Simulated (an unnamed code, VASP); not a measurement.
**One calculation of Co, two programs**

```
CELL_PARAMETERS angstrom
2.25508 0.00000 0.00000
0.00000 2.25508 0.00000
0.00000 0.00000 2.25508
ATOMIC_POSITIONS crystal
Co 0.00000 0.00000 0.00000
```

Alike in both runs: task single point; functional LDA; k mesh 23 × 23 × 23; occupations fermi-dirac, width 0.05 eV; collinear spin.

|  | VASP | unnamed code |
| --- | --- | --- |
| version | VASP 6.6.1 | unnamed code |
| potentials or method | VASP PAW LDA potentials, release 64 (Co), cutoff 520 eV | plane waves (420 eV) with PAW, scalar-relativistic |
| valence electrons in the cell | 9 | 17 |

```tsv
	VASP	unnamed code	unnamed code less VASP
net moment per atom (μB)	1.50	1.56	+0.062
size of the moment on the site where the two differ most (μB)	1.49	1.55	+0.061
```

LDA's correlation is that of Perdew and Zunger in VASP and of Perdew and Wang (1992) in the unnamed code. Site moments also hang on the region over which each program counts them. VASP's potentials hold 9 valence electrons a cell and the unnamed code's 17, so a difference there can come from the potentials and not from the codes.

Run times:

- unnamed code: 3.9 s of wall time on 2 threads of an Arm Neoverse V2.

Each run was timed once on a host shared with other jobs, which can slow it. A time includes anything else that the run computed. The unnamed code was a development build. These times show the scale of the cost.
